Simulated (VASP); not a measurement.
# CoO: relaxation of shape and atoms at fixed volume with PBEsol

CoO:

```
Co O
1.0
     3.19765    0.00000    0.00000
    -1.59882    2.76924    0.00000
     0.00000    0.00000    5.22871
Co O
2 2
Direct
  0.00000 0.00000 0.00347
  0.33333 0.66667 0.50336
  0.00000 0.00000 0.37161
  0.33333 0.66667 0.87156
```

| Property | Result |
| --- | --- |
| Program | VASP 6.6.1 |
| Task | relaxation of shape and atoms at fixed volume |
| Functional | PBEsol |
| Potentials or basis | VASP PAW PBE potentials, release 64 (Co, O) |
| Cutoff | 600 eV |
| k mesh | 8 × 8 × 5 |
| Occupations | fermi-dirac, width 0.15 eV |
| Spin | collinear spin, ferromagnetic start |
| Starting moments | [3.2, 3.2, 0.0, 0.0] μB |
| Dipole correction | no |
| Further INCAR settings | ALGO = Normal; EDIFF = 1e-06; IBRION = 2; EDIFFG = -0.01; NSW = 80; ISIF = 4 |

- Energy gained by relaxing: 2.5 meV/atom
- Ionic steps: 6
- Pressure after relaxing: -8.6 GPa
- Largest force after relaxing: 0.004 eV/Å
- Net moment: 5.61 μB per cell
- Site moments: Co +2.42; O +0.30 μB
- Valence electrons inside the program's atomic spheres: Co 7.97; O 4.96

Forces in eV/Å, atoms in the order of the input:
```
Co   0.000  0.000  0.003
Co   0.000  0.000  0.004
O    0.000  0.000 -0.003
O    0.000  0.000 -0.004
```

Stress tensor (GPa, compression positive):
```
-8.64  0.00  0.00
 0.00 -8.64  0.00
 0.00  0.00 -8.45
```

The path:
```tsv
step	energy change (eV)	largest force (eV/Å)	pressure (GPa)	volume (Å³)
1	0.0000	0.2270	-8.27	46.30
2	-0.0099	0.0354	-8.54	46.30
3	-0.0099	0.0132	-8.51	46.30
4	-0.0099	0.0089	-8.51	46.30
5	-0.0100	0.0074	-8.54	46.30
6	-0.0101	0.0038	-8.57	46.30
```

Final structure:
```yaml
crystal:
  lattice:
    - [3.18065, 0.00000, 0.00000]
    - [-1.59032, 2.75452, 0.00000]
    - [0.00000, 0.00000, 5.28474]
  atoms:
    - { symbol: Co, position: [0.00000, 0.00000, 0.00198] }
    - { symbol: Co, position: [0.33333, 0.66667, 0.50198] }
    - { symbol: O, position: [0.00000, 0.00000, 0.37301] }
    - { symbol: O, position: [0.33333, 0.66667, 0.87302] }
```

Levels at points of the mesh, in eV from the Fermi level:
Spin up:
```csv
k point,band 15,band 16,band 17,band 18,band 19,band 20,band 21,band 22
"(0.00, 0.00, 0.00)",-0.58,-0.02,0.10,0.27,0.27,5.35,6.77,13.62
"(0.50, 0.00, 0.00)",-1.83,-1.77,-0.70,-0.54,5.59,5.96,7.00,9.25
```
Spin down:
| k point | band 10 | band 11 | band 12 | band 13 | band 14 | band 15 |
| --- | --- | --- | --- | --- | --- | --- |
| (0.00, 0.00, 0.00) | -0.75 | -0.21 | -0.21 | 0.11 | 0.53 | 1.52 |
| (0.50, 0.00, 0.00) | -0.79 | -0.26 | -0.10 | 0.00 | 0.04 | 0.59 |

Wall time 10 min on 1 thread of Oxide Virtual Turin-like Processor, on a shared host, peak memory 0.22 GiB.

Caveat: the PAW data sets were made with another functional, which shifts forces and pressure a little; semilocal functionals often make such compounds metallic where correlation or magnetic order opens a gap, which also shifts bond lengths. With open d or f shells a metallic result of PBEsol can be an artefact of self-interaction; +U or a hybrid may open a gap.
